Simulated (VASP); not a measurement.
Set up this calculation in VASP 6.6.1, as the native input.

| Quantity | Value |
| --- | --- |
| Task | single point |
| Functional | r2SCAN |
| Potentials or basis | VASP PAW PBE potentials, release 64 (O, Tl_d, Y_sv, Sr_sv) |
| Cutoff | 520 eV |
| k mesh | 6 × 6 × 6 |
| Occupations | fermi-dirac, width 0.1 eV |
| Spin | no spin polarisation |
| Dipole correction | no |
| Further INCAR settings | ALGO = Normal; EDIFF = 1e-07; NBANDS = 51 |

Crystal: Sr2YTlO6.

```
O Tl Y Sr
1.0
     0.00000    5.93799    0.00000
     5.93799    0.00000    0.00000
     2.96899    2.96899   -4.22420
O Tl Y Sr
6 1 1 2
Direct
  0.24260 0.24260 0.51480
  0.75740 0.75740 0.48520
  0.21870 0.26890 0.00000
  0.26890 0.78130 0.00000
  0.78130 0.73110 0.00000
  0.73110 0.21870 0.00000
  0.50000 0.50000 0.00000
  0.00000 0.00000 0.00000
  0.75000 0.25000 0.50000
  0.25000 0.75000 0.50000
```

One way to write it, as run:

POSCAR

```
Sr2YTlO6
1.0
    0.0000000000      5.9379850000      0.0000000000
    5.9379850000      0.0000000000      0.0000000000
    2.9689930000      2.9689930000     -4.2242040000
O Tl Y Sr
6 1 1 2
Direct
    0.2426000000      0.2426000000      0.5148000000
    0.7574000000      0.7574000000      0.4852000000
    0.2187000000      0.2689000000      0.0000000000
    0.2689000000      0.7813000000      0.0000000000
    0.7813000000      0.7311000000      0.0000000000
    0.7311000000      0.2187000000      0.0000000000
    0.5000000000      0.5000000000      0.0000000000
    0.0000000000      0.0000000000      0.0000000000
    0.7500000000      0.2500000000      0.5000000000
    0.2500000000      0.7500000000      0.5000000000
```

INCAR.step1

```
SYSTEM = Sr2YTlO6
  ALGO = Normal
  EDIFF = 1E-4
  ENCUT = 520
  GGA = PE
  ISMEAR = -1
  LASPH = .True.
  LCHARG = .False.
  LREAL = .False.
  LWAVE = .True.
  NBANDS = 51
  NELM = 100
  PREC = Accurate
  SIGMA = 0.1
```

INCAR.step2

```
SYSTEM = Sr2YTlO6
  ALGO = Normal
  EDIFF = 1E-7
  ENCUT = 520
  ISIF = 2
  ISMEAR = -1
  ISTART = 1
  LASPH = .True.
  LCHARG = .False.
  LMIXTAU = .True.
  LREAL = .False.
  LWAVE = .False.
  METAGGA = R2SCAN
  NBANDS = 51
  NELM = 100
  PREC = Accurate
  SIGMA = 0.1
```

KPOINTS

```
k-points
0
Gamma
  6 6 6
  0 0 0
```

Potentials or basis: VASP PAW PBE potentials, release 64 (O, Tl_d, Y_sv, Sr_sv).

Launch:

```console
$ cat potpaw_PBE.64/O/POTCAR potpaw_PBE.64/Tl_d/POTCAR potpaw_PBE.64/Y_sv/POTCAR potpaw_PBE.64/Sr_sv/POTCAR > POTCAR
$ cp INCAR.step1 INCAR
$ mpirun -np 1 vasp_std > vasp.out
$ cp INCAR.step2 INCAR
$ mpirun -np 1 vasp_std > vasp.out
```

It gave:

```json
{"Pressure": "5.3 GPa", "Largest force": "2.445 eV/Å", "Band gap on the k mesh": "zero (bands 40 and 41 overlap by 0.79 eV)"}
```

Caveat: the cell stands under pressure; the PAW data sets were made with another functional, which shifts forces and pressure a little; spin-orbit coupling is left out, which moves the levels of the heavy elements.

Wall time 21 min on 1 thread of Intel(R) Xeon(R) Platinum 8488C (Sapphire Rapids) (shared host), peak memory 0.55 GiB.
